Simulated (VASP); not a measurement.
BeSe: single point with RPBE

The system is BeSe.

```
Be Se
1.0
     0.00000    2.61219    2.61219
     2.61219    0.00000    2.61219
     2.61219    2.61219    0.00000
Be Se
1 1
Direct
  0.00000 0.00000 0.00000
  0.75000 0.75000 0.75000
```

```
Program                : VASP 6.6.1
Task                   : single point
Functional             : RPBE
Potentials or basis    : VASP PAW PBE potentials, release 64 (Be, Se)
Cutoff                 : 600 eV
k mesh                 : 6 × 6 × 6
Occupations            : gaussian, width 0.05 eV
Spin                   : no spin polarisation
Dipole correction      : no
Further INCAR settings : ALGO = Normal; EDIFF = 1e-06; NBANDS = 11
```

The pressure is 0.1 GPa and the band gap on the k mesh is 2.83 eV (least direct gap 4.16 eV).

Levels at points of the mesh, in eV from the valence-band top:
| k point | band 1 | band 2 | band 3 | band 4 | band 5 | band 6 | band 7 | band 8 | band 9 |
| --- | --- | --- | --- | --- | --- | --- | --- | --- | --- |
| (0.00, 0.00, 0.00) | -13.48 | 0.00 | 0.00 | 0.00 | 4.16 | 5.06 | 5.06 | 5.06 | 11.95 |
| (0.50, 0.00, 0.00) | -12.25 | -5.39 | -1.00 | -1.00 | 4.24 | 6.00 | 6.00 | 10.04 | 13.37 |
| (0.50, 0.50, 0.00) | -11.83 | -4.83 | -2.48 | -2.48 | 2.83 | 4.28 | 11.42 | 11.42 | 14.20 |

Run time: 16 s on 1 thread of Intel Xeon 8259CL (shared host), peak memory 0.16 GiB.

Caveat: the PAW data sets were made with another functional, which shifts forces and pressure a little. A k mesh can miss the band edges.
